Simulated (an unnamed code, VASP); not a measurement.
Sb: VASP beside the unnamed code

The input POSCAR:

```
Sb
1.0
    3.0586616250      0.0000000000      0.0000000000
    0.0000000000      4.2587682402      0.0000000000
   -0.0381205934      0.0000000000      4.3159114163
Sb
2
Direct
    0.0113890000      0.2500000000      0.2411660000
    0.9886110000      0.7500000000      0.7588340000
```

The input INCAR.step1:

```
SYSTEM = Sb
ALGO = Normal
EDIFF = 1E-5
ENCUT = 520
GGA = PE
ISIF = 2
ISMEAR = -1
LASPH = .TRUE.
LCHARG = .FALSE.
LREAL = .FALSE.
LWAVE = .TRUE.
NBANDS = 12
NELM = 80
PREC = Accurate
SIGMA = 0.05
```

The input INCAR.step2:

```
SYSTEM = Sb
AEXX = 0.25
ALGO = Normal
EDIFF = 1E-6
ENCUT = 520
GGA = PE
ISIF = 2
ISMEAR = -1
ISTART = 1
LASPH = .TRUE.
LCHARG = .FALSE.
LHFCALC = .TRUE.
LREAL = .FALSE.
LWAVE = .FALSE.
NBANDS = 12
NELM = 80
PREC = Accurate
PRECFOCK = Normal
SIGMA = 0.05
```

File KPOINTS:

```
k-points
0
G
  4 4 4
  0 0 0
```

File input.yaml:

```yaml
crystal:
  lattice:
    - [3.058661625, 0.0, 0.0]
    - [0.0, 4.2587682402, 0.0]
    - [-0.0381205934, 0.0, 4.3159114163]
  atoms:
    - { symbol: Sb, position: [0.011389, 0.25, 0.241166] }
    - { symbol: Sb, position: [0.988611, 0.75, 0.758834] }
hamiltonian:
  xc: pbe0
  pseudopotentials: { kind: paw }
kpoints:
  mp_grid: { grid: [4, 4, 4] }
scf:
  occupations: { method: fermi_dirac, width: 0.05 }
output:
  forces: true
  stress: true
  eigenvalues: true
  write_density: true
  write_potential: true
  elf: true
  volumetric_format: npy
```

Alike in both runs: task single point; functional PBE0; k mesh 4 × 4 × 4; occupations fermi-dirac, width 0.05 eV; no spin polarisation.

|  | VASP | unnamed code |
| --- | --- | --- |
| version | VASP 6.6.1 | unnamed code |
| potentials or method | VASP PAW PBE potentials, release 64 (Sb) | unnamed-code PAW |
| plane-wave cutoff (eV) | 520 | 420 |
| valence electrons in the cell | 10 | 30 |

```tsv
	VASP	unnamed code	unnamed code less VASP
gap on the k mesh at the Fermi level (eV)	none	none	-
pressure (GPa)	0.6	1.8	+1.28
traceless stress, the component that is largest in VASP (GPa)	6.49	6.25	-0.232
rms of the force components (eV/Å)	0.084	0.073	-0.0112
```

Atom by atom the forces differ by 0.011 eV/Å (rms over components). A gap of «none» marks a metal or a gap that the smearing closes. The functional is the same, so the differences come from potentials, cutoffs and numerics. VASP's potentials hold 10 valence electrons a cell and the unnamed code's 30, so a difference there can come from the potentials and not from the codes.

The k mesh is coarse, so the values compare programs but aren't converged. Neither program's run includes spin-orbit coupling.

Time and hardware:

|  | VASP | unnamed code |
| --- | --- | --- |
| wall time | not given | 226 s |
| run on | 1 core | 2 threads |
| processor | Intel Xeon Platinum 8259CL (Skylake/Cascade Lake) | Intel Xeon at 2.5 GHz (Skylake/Cascade Lake) |
| launch command | `mpirun -np 1 vasp_std > vasp.out` | `dft run input.yaml --threads 2 --pin off --max-ram 5632MiB --backend cpu --events-out ev --progress --plain --runs-dir out` |

Each time is that of a single run on a shared host, so it is rough. A run may also have computed things that aren't shown. The unnamed code was a development build.
